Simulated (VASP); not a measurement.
# Al in VASP: further runs

Runs on Al. Level: PBE. Tasks: single point, relaxation of the atoms.

Program: VASP 6.6.1. These are calculated values, not measurements. Logs are shortened: lines on timing, memory, paths and dates and some standing lists are left out, and cuts for length are marked.

**1. The cell of the first run**

The cell holds a slab with vacuum, 13 atoms: a = 4.041 Å, b = 4.949 Å, c = 25.842 Å, α = 90.00°, β = 90.00°, γ = 114.09°.

**2. Single point, PBE**

Input file INCAR:

```
SYSTEM = Al
PREC = Accurate
ENCUT = 520
EDIFF = 1E-6
ISMEAR = 0
SIGMA = 0.1
LREAL = .False.
LASPH = .True.
NELM = 100
ALGO = Normal
ISIF = 2
LWAVE = .False.
LCHARG = .False.
LDIPOL = .True.
IDIPOL = 3
DIPOL = 0.5 0.5 0.500
GGA = PE
EFIELD = -0.1
ISYM = 0
NBANDS = 32
```

Input file KPOINTS:

```
Automatic mesh
0
Gamma
  9 8 1
  0 0 0
```

Input file POSCAR:

```
Al
1.0
    4.0406222370      0.0000000000      0.0000000000
   -2.0203111185      4.5175529967      0.0000000000
    0.0000000000      0.0000000000     25.8421271921
Al
13
Direct
    0.7000000000      0.4000000000      0.2902237863
    0.4000000000      0.8000000000      0.3251864886
    0.1000000000      0.2000000000      0.3601491909
    0.8000000000      0.6000000000      0.3951118932
    0.5000000000      0.0000000000      0.4300745954
    0.2000000000      0.4000000000      0.4650372977
    0.9000000000      0.8000000000      0.5000000000
    0.6000000000      0.2000000000      0.5349627023
    0.3000000000      0.6000000000      0.5699254046
    0.0000000000      0.0000000000      0.6048881068
    0.7000000000      0.4000000000      0.6398508091
    0.4000000000      0.8000000000      0.6748135114
    0.1000000000      0.2000000000      0.7097762137
```

Potentials or basis: VASP PAW PBE potentials, release 64 (Al).

Started as:

```console
cat potpaw_PBE.64/Al/POTCAR > POTCAR
mpirun -np 1 vasp_std > vasp.out
```

OUTCAR:

```text
SYSTEM = Al
   PREC = Accurate
   ENCUT = 520
   EDIFF = 1E-6
   ISMEAR = 0
   LREAL = .False.
   LASPH = .True.
   NELM = 100
   ISIF = 2
   GGA = PE
   ISYM = 0

 ion  position               nearest neighbor table
   1  0.700  0.400  0.290-   2 2.86   2 2.86   2 2.86   3 2.86   3 2.86   4 2.86
   2  0.400  0.800  0.325-   5 2.86   1 2.86   1 2.86   3 2.86   3 2.86   1 2.86   3 2.86   4 2.86
                             4 2.86
   3  0.100  0.200  0.360-   6 2.86   5 2.86   5 2.86   4 2.86   4 2.86   2 2.86   2 2.86   4 2.86
                             2 2.86   1 2.86   1 2.86
   4  0.800  0.600  0.395-   7 2.86   6 2.86   6 2.86   5 2.86   5 2.86   5 2.86   3 2.86   3 2.86
                             3 2.86   2 2.86   2 2.86   1 2.86
   5  0.500  0.000  0.430-   2 2.86   3 2.86   3 2.86   4 2.86   4 2.86   4 2.86   6 2.86   6 2.86
                             6 2.86   7 2.86   7 2.86   8 2.86
   6  0.200  0.400  0.465-   3 2.86   4 2.86   4 2.86   7 2.86   5 2.86   7 2.86   5 2.86   7 2.86
                             5 2.86   8 2.86   8 2.86   9 2.86
   7  0.900  0.800  0.500-   4 2.86  10 2.86   6 2.86   6 2.86   8 2.86   8 2.86   8 2.86   6 2.86
                             9 2.86   5 2.86   5 2.86   9 2.86
   8  0.600  0.200  0.535-  11 2.86  10 2.86  10 2.86   9 2.86   9 2.86   7 2.86   7 2.86   7 2.86
                             9 2.86   6 2.86   6 2.86   5 2.86
   9  0.300  0.600  0.570-  12 2.86  11 2.86  11 2.86  10 2.86  10 2.86  10 2.86   8 2.86   8 2.86
                             8 2.86   7 2.86   7 2.86   6 2.86
  10  0.000  0.000  0.605-   7 2.86   8 2.86   8 2.86   9 2.86   9 2.86   9 2.86  11 2.86  11 2.86
                            11 2.86  12 2.86  12 2.86  13 2.86
  11  0.700  0.400  0.640-   8 2.86   9 2.86   9 2.86  10 2.86  10 2.86  12 2.86  12 2.86  10 2.86
                            12 2.86  13 2.86  13 2.86
  12  0.400  0.800  0.675-   9 2.86  13 2.86  13 2.86  11 2.86  11 2.86  13 2.86  11 2.86  10 2.86
                            10 2.86
  13  0.100  0.200  0.710-  12 2.86  12 2.86  12 2.86  11 2.86  11 2.86  10 2.86

IMPORTANT INFORMATION: All symmetrisations will be switched off!
NOSYMM: (Re-)initialisation of all symmetry stuff for point group C_1.

----------------------------------------------------------------------------------------

                                     Primitive cell

  volume of cell :     471.7151

  direct lattice vectors                    reciprocal lattice vectors
     4.040622237  0.000000000  0.000000000     0.247486635  0.110679388  0.000000000
    -2.020311119  4.517552997  0.000000000     0.000000000  0.221358776  0.000000000
     0.000000000  0.000000000 25.842127192     0.000000000  0.000000000  0.038696505

  length of vectors
     4.040622237  4.948731362 25.842127192     0.271108025  0.221358776  0.038696505

  position of ions in fractional coordinates (direct lattice)
[... 150 lines left out ...]
   AEXX    =    0.0000 exact exchange contribution
   IVDW    =     0    specifies the selected vdW correction
   LEPSILON=     F    determine dielectric tensor
   LRPA    =     F    only Hartree local field effects (RPA)
 non-spin polarized calculation
 Gauss-broadening in eV      SIGMA  =   0.10
  energy-cutoff  :      520.00
  volume of cell :      471.72
 maximum number of plane-waves:     12766
 NGX is ok and might be reduce to    30

 dipolmoment           0.000000      0.000000      0.131835 electrons x Angstroem

 number of electron      39.0000000 magnetization

 dipolmoment           0.000000      0.000000     -0.138038 electrons x Angstroem

 Free energy of the ion-electron system (eV)
  ---------------------------------------------------
  ext. energy  EPLUGINS =         0.00000000
  ---------------------------------------------------
  free energy    TOTEN  =       -46.30310437 eV

  energy without entropy =      -46.26756282  energy(sigma->0) =      -46.28533359

 E-fermi :   1.3882     XC(G=0):  -5.4695

 val. band max:        1.3709706022   @ k =   0.0000   0.1250   0.0000
 cond. band min:       1.4071198217   @ k =   0.0000   0.1250   0.0000
 fundamental gap:      0.0361492196
 Fermi energy:         1.3881987508

 k-point     1 :       0.0000    0.0000    0.0000
  band No.  band energies     occupation
      1      -9.5023      2.00000
      2      -8.7442      2.00000
      3      -7.5635      2.00000
      4      -6.0232      2.00000
      5      -4.2349      2.00000
      6      -2.4877      2.00000
[... 805 lines left out ...]
     30       4.9322      0.00000
     31       5.2783      0.00000

 [... further k-points ...]

 [bands above 31 left out]

------------------------ aborting loop because EDIFF is reached ----------------------------------------

 vacuum level on the upper side and lower side of the slab       (xc-potential included)         0.572        -0.642

  FORCE on cell =-STRESS in cart. coord.  units (eV):
  Direction    XX          YY          ZZ          XY          YZ          ZX
  --------------------------------------------------------------------------------------
  -------------------------------------------------------------------------------------
  Total       -2.7638162     -4.0075903      0.5316052      0.7109691     -0.0041736     -0.0920575
  in kB       -9.3872845    -13.6117553      1.8055939      2.4148019     -0.0141757     -0.3126728
  external PRESSURE =      -7.0644820 kB  Pullay stress =       0.0000000 kB

 VOLUME and BASIS-vectors are now :
 -----------------------------------------------------------------------------
  energy-cutoff  :      520.00
  volume of cell :      471.72
      direct lattice vectors                 reciprocal lattice vectors
     4.040622237  0.000000000  0.000000000     0.247486635  0.110679388  0.000000000
    -2.020311119  4.517552997  0.000000000     0.000000000  0.221358776  0.000000000
     0.000000000  0.000000000 25.842127192     0.000000000  0.000000000  0.038696505

 POSITION                                       TOTAL-FORCE (eV/Angst)
 -----------------------------------------------------------------------------------
      2.02031      1.80702      7.50000         0.003389     -0.043796      0.315974
      0.00000      3.61404      8.40351        -0.001196      0.069863     -0.283492
      0.00000      0.90351      9.30702        -0.002650     -0.018342     -0.124394
      2.02031      2.71053     10.21053         0.011957      0.037359     -0.053134
      2.02031      0.00000     11.11404         0.004391     -0.035899     -0.029070
      0.00000      1.80702     12.01755         0.002659     -0.049154     -0.059212
      2.02031      3.61404     12.92106        -0.000122      0.000135     -0.000172
      2.02031      0.90351     13.82457        -0.002570      0.050146      0.056508
     -0.00000      2.71053     14.72808        -0.004358      0.034275      0.032087
      0.00000      0.00000     15.63160        -0.012045     -0.037437      0.047904
      2.02031      1.80702     16.53511         0.002673      0.017806      0.125116
      0.00000      3.61404     17.43862         0.001335     -0.068755      0.284594
      0.00000      0.90351     18.34213        -0.003463      0.043799     -0.312710
 -----------------------------------------------------------------------------------
    total drift:                               -0.000000     -0.000000     -0.000051

  FREE ENERGIE OF THE ION-ELECTRON SYSTEM (eV)
  ---------------------------------------------------
  free  energy   TOTEN  =       -46.3031043689 eV

  energy  without entropy=      -46.2675628185  energy(sigma->0) =      -46.28533359

 vacuum level on the upper side and lower side of the slab         6.159         4.990
```

OSZICAR:

```text
N       E                     dE             d eps       ncg     rms          rms(c)
DAV:   1     0.107210519071E+03    0.10721E+03   -0.12119E+04  2368   0.877E+02
DAV:   2    -0.406717561883E+02   -0.14788E+03   -0.14155E+03  3312   0.144E+02
DAV:   3    -0.482680405526E+02   -0.75963E+01   -0.73726E+01  3096   0.314E+01
[... 17 lines left out ...]
DAV:  21    -0.463030746541E+02   -0.29514E-04   -0.20603E-06  2440   0.323E-03    0.149E-03
DAV:  22    -0.463030948272E+02   -0.20173E-04   -0.13732E-06  2152   0.247E-03    0.873E-04
DAV:  23    -0.463031023281E+02   -0.75009E-05   -0.58935E-07  2200   0.166E-03    0.523E-04
DAV:  24    -0.463031040557E+02   -0.17276E-05   -0.15532E-07  2056   0.113E-03    0.276E-04
DAV:  25    -0.463031043689E+02   -0.31327E-06   -0.43703E-08  1792   0.754E-04
   1 F= -.46303104E+02 E0= -.46285334E+02  d E =-.355416E-01
```

It took 20 min on 1 thread of Intel Xeon Platinum 8488C (Sapphire Rapids), shared host; peak memory 0.72 GiB.

What came out:

```
Free energy            : -46.3031 eV
Largest force          : 0.319 eV/Å
Band gap on the k mesh : zero (an odd number of electrons rules out a gap without spin polarisation)
```

Forces on the atoms (eV/Å):
```
Al   0.003 -0.044  0.316
Al  -0.001  0.070 -0.283
Al  -0.003 -0.018 -0.124
Al   0.012  0.037 -0.053
Al   0.004 -0.036 -0.029
Al   0.003 -0.049 -0.059
Al   0.000  0.000  0.000
Al  -0.003  0.050  0.057
Al  -0.004  0.034  0.032
Al  -0.012 -0.037  0.048
Al   0.003  0.018  0.125
Al   0.001 -0.069  0.285
Al  -0.003  0.044 -0.313
```

Levels at points of the mesh, in eV from the Fermi level:
```tsv
k point	band 17	band 18	band 19	band 20	band 21	band 22	band 23	band 24
(0.00, 0.00, 0.00)	-0.37	-0.33	-0.32	0.17	0.46	0.54	0.69	0.82
(0.00, 0.50, 0.00)	-0.56	-0.36	0.39	0.57	0.82	1.61	2.19	2.31
```

**3. Relaxation of the atoms, PBE**

Input file INCAR:

```
SYSTEM = Al
PREC     = Accurate       ! precision mode
ENCUT    = 520            ! plane-wave cutoff, eV
EDIFF    = 1E-6           ! SCF threshold, eV
ISMEAR   = 0              ! smearing method
SIGMA    = 0.1            ! smearing width, eV
LREAL    = .False.        ! projectors in reciprocal space
LASPH    = .True.         ! aspherical terms in the spheres
NELM     = 80             ! most SCF steps
ALGO     = Normal         ! electronic algorithm
ISIF     = 2              ! what is computed and relaxed
LWAVE    = .False.        ! write WAVECAR
LCHARG   = .False.        ! write CHGCAR
LDIPOL   = .True.       
IDIPOL   = 3            
DIPOL    = 0.5 0.5 0.500
GGA      = PE             ! functional
IBRION   = 2              ! ionic algorithm
NSW      = 80             ! ionic steps
EDIFFG   = -0.02          ! ionic threshold
ISYM     = 0            
KPAR     = 4
```

Input file KPOINTS:

```
regular mesh
0
Gamma
  9 8 1
  0 0 0
```

POSCAR is that of step 2.

Potentials or basis: VASP PAW PBE potentials, release 64 (Al).

Started as:

```console
cat potpaw_PBE.64/Al/POTCAR > POTCAR
mpirun -np 4 vasp_std > vasp.out
```

Run time: 14 min. Hardware: 4 MPI ranks of Intel Xeon 6975P-C (Granite Rapids), shared host; peak memory 0.76 GiB.

The run converged. Its results:

```
Free energy                  : -46.3795 eV
Energy gained by relaxing    : 6.4 meV/atom
Ionic steps                  : 10
Largest force after relaxing : 0.019 eV/Å
Band gap on the k mesh       : zero (an odd number of electrons rules out a gap without spin polarisation)
```

Forces on the atoms (eV/Å):
```
Al   0.001  0.005 -0.016
Al   0.002 -0.001  0.001
Al   0.001  0.008 -0.012
Al   0.001  0.005 -0.013
Al   0.000 -0.004 -0.004
Al   0.000  0.001 -0.019
Al   0.000  0.000  0.000
Al   0.000 -0.001  0.018
Al   0.000  0.004  0.003
Al  -0.001 -0.005  0.013
Al  -0.001 -0.008  0.012
Al  -0.002  0.001 -0.001
Al  -0.001 -0.005  0.017
```

The path:
```csv
step,energy change (eV),largest force (eV/Å),pressure (GPa)
1,0.0000,0.3179,-0.71
2,-0.0193,0.2692,-0.70
3,-0.0594,0.1759,-0.68
4,-0.0514,0.3374,-0.54
5,-0.0712,0.1333,-0.64
6,-0.0772,0.0888,-0.66
7,-0.0805,0.0555,-0.70
8,-0.0820,0.0358,-0.73
9,-0.0826,0.0337,-0.76
10,-0.0833,0.0186,-0.79
```

Final structure:
```cif
data_structure
_symmetry_space_group_name_H-M 'P 1'
_symmetry_Int_Tables_number 1
_cell_length_a 4.0406
_cell_length_b 4.9487
_cell_length_c 25.8421
_cell_angle_alpha 90.000
_cell_angle_beta 90.000
_cell_angle_gamma 114.095
_cell_volume 471.72
loop_
_atom_site_label
_atom_site_type_symbol
_atom_site_fract_x
_atom_site_fract_y
_atom_site_fract_z
_atom_site_occupancy
Al1 Al 0.70172 0.40095 0.29379 1
Al2 Al 0.40214 0.80410 0.31898 1
Al3 Al 0.09883 0.19778 0.35876 1
Al4 Al 0.80277 0.60374 0.39458 1
Al5 Al 0.49915 0.99636 0.42872 1
Al6 Al 0.19915 0.39689 0.46452 1
Al7 Al 0.90000 0.80000 0.50000 1
Al8 Al 0.60086 0.20311 0.53548 1
Al9 Al 0.30085 0.60364 0.57128 1
Al10 Al 0.99724 0.99627 0.60542 1
Al11 Al 0.70117 0.40221 0.64124 1
Al12 Al 0.39786 0.79590 0.68102 1
Al13 Al 0.09828 0.19905 0.70621 1
```

Levels at points of the mesh, in eV from the Fermi level:
```
           k point  band 17  band 18  band 19  band 20  band 21  band 22  band 23  band 24
(0.00, 0.00, 0.00)    -0.44    -0.37    -0.23     0.28     0.54     0.61     0.62     0.88
(0.00, 0.50, 0.00)    -0.51    -0.26     0.30     0.46     0.79     1.75     2.11     2.24
```

The gap in the log of VASP goes by the Fermi energy; the results here count the filled bands.